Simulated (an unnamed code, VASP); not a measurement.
## Ba in VASP and in the unnamed code

```
Ba
1.0
     0.00000    4.38603    4.38603
     4.38603    0.00000    4.38603
     4.38603    4.38603    0.00000
Ba
2
Direct
  0.12500 0.12500 0.12500
  0.87500 0.87500 0.87500
```

Alike in both runs: task relaxation of cell and atoms; functional r2SCAN; k mesh 6 × 6 × 6; occupations fermi-dirac, width 0.1 eV; no spin polarisation.

|  | VASP | unnamed code |
| --- | --- | --- |
| version | VASP 6.6.1 | unnamed code |
| potentials or method | VASP PAW PBE potentials, release 64 (Ba_sv), cutoff 600 eV | plane waves (500 eV) with PAW, scalar-relativistic |
| valence electrons in the cell | 20 | 20 |

|  | VASP | unnamed code | unnamed code less VASP |
| --- | --- | --- | --- |
| relaxed volume (Å³/atom) | 56.85 | 54.53 | -2.317 |
| relaxed cell length with the largest relative difference (Å) | 5.438 | 5.363 | -0.0749 |

VASP's potentials were made for PBE, not for r2SCAN.

Spin-orbit coupling is off throughout. Noted on VASP's run: the volume moved by over 15 %.

Time and hardware:

- unnamed code: 71 s of wall time on 1 thread of an Intel Xeon Platinum 8259CL (Skylake/Cascade Lake), started by `dft run input.yaml --threads 1 --pin off --max-ram 3584MiB --backend cpu --events-out ev --progress --plain --runs-dir out`.

Each run was timed once on a shared host, so it is rough. The unnamed code's time covers its whole relaxation, of 8 steps. The unnamed code was a development build. These times show the scale of the cost.
